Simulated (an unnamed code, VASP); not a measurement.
## MgO in VASP and in the unnamed code

```
Mg O
1.0
     4.16071    0.00000    0.00000
     0.00000   -4.16071    0.00000
     0.00000    0.00000   -4.16071
Mg O
4 4
Direct
  0.98233 0.01767 0.00000
  0.50000 0.50000 0.00000
  0.50000 0.00000 0.50000
  0.00000 0.50000 0.50000
  0.50000 0.00000 0.00000
  0.00000 0.50000 0.00000
  0.00000 0.00000 0.50000
  0.50000 0.50000 0.50000
```

Alike in both runs: task single point; functional LDA; k mesh 6 × 6 × 6; occupations gaussian, width 0.05 eV; no spin polarisation.

```csv
,VASP,unnamed code
version,VASP 6.6.1,unnamed code
potentials or method,"VASP PAW LDA potentials, release 64 (Mg, O), cutoff 520 eV","scalar-relativistic, plane waves, PAW"
valence electrons in the cell,32,64
```

The unnamed code gave:

| Item | Value |
| --- | --- |
| gap on the k mesh at the Fermi level (eV) | 5.03 |
| least direct gap on the mesh (eV) | 5.03 |
| pressure (GPa) | 0.3 |
| traceless stress, the component that is largest in VASP (GPa) | -0.33 |
| rms of the force components (eV/Å) | 0.253 |

Task: Estimate VASP's values.

Result: gap on the k mesh at the Fermi level (eV): 5.02; least direct gap on the mesh (eV): 5.02; pressure (GPa): -1.5; traceless stress, the component that is largest in VASP (GPa): -0.34; rms of the force components (eV/Å): 0.259.

LDA's correlation is that of Perdew and Zunger in VASP and of Perdew and Wang (1992) in the unnamed code. Atom by atom the forces differ by 0.006 eV/Å (rms over components). VASP's potentials hold 32 valence electrons a cell and the unnamed code's 64, so a difference there can come from the potentials and not from the codes.

Run times:

|  | VASP | unnamed code |
| --- | --- | --- |
| wall time | not given | 12 s |
| run on | 1 core | 2 threads |
| processor | Intel Xeon Platinum 8488C (Sapphire Rapids) | Arm Neoverse N1 |
| launch command | `mpirun -np 1 vasp_std > vasp.out` | `dft run input.yaml --threads 2 --pin off --max-ram 4096MiB --backend cpu --events-out ev --progress --plain --runs-dir out` |

Each time is that of a single run on a host shared with other jobs, which can slow it. A time includes anything else that the run computed. The unnamed code was a development build.
